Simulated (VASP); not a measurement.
A run of VASP 6.6.1 is set up as follows.

INCAR

```
  PREC = Accurate
  ENCUT = 600
  EDIFF = 1E-6
  ISMEAR = -1
  SIGMA = 0.05
  LREAL = F
  LASPH = T
  NELM = 120
  ALGO = Normal
  ISIF = 2
  LWAVE = F
  LCHARG = F
  GGA = PE
  NBANDS = 16
  GGA_COMPAT = F
```

Contents of KPOINTS:

```
regular mesh
0
Gamma
  8 8 3
```

File POSCAR:

```
C
1.0
    2.4665430018      0.0000000000      0.0000000000
   -1.2332715009      2.1360888991      0.0000000000
    0.0000000000      0.0000000000      8.5162281476
C
4
Direct
    1.0000000000      1.0000000000      0.2500000000
    0.0000000000      0.0000000000      0.7500000000
    0.3333333333      0.6666666667      0.2500000000
    0.6666666667      0.3333333333      0.7500000000
```

Potentials or basis: VASP PAW PBE potentials, release 64 (C).

Command:

```bash
$ cat potpaw_PBE.64/C/POTCAR > POTCAR
$ mpirun -np 1 vasp_std > vasp.out
```

Problem. What does it give for the pressure?

Solution. 0.0 GPa.

Stress tensor (GPa, compression positive):
```
 0.14  0.00  0.00
 0.00  0.14  0.00
 0.00  0.00 -0.21
```

Caveat: this functional lacks dispersion, which binds layers or chains, so the pressure and a relaxed spacing across them are unreliable.

The PBE single point behind this (4 atoms in its input) needed 24 s of wall time on one MPI rank of Intel Xeon 8481C. The host was shared with other jobs.
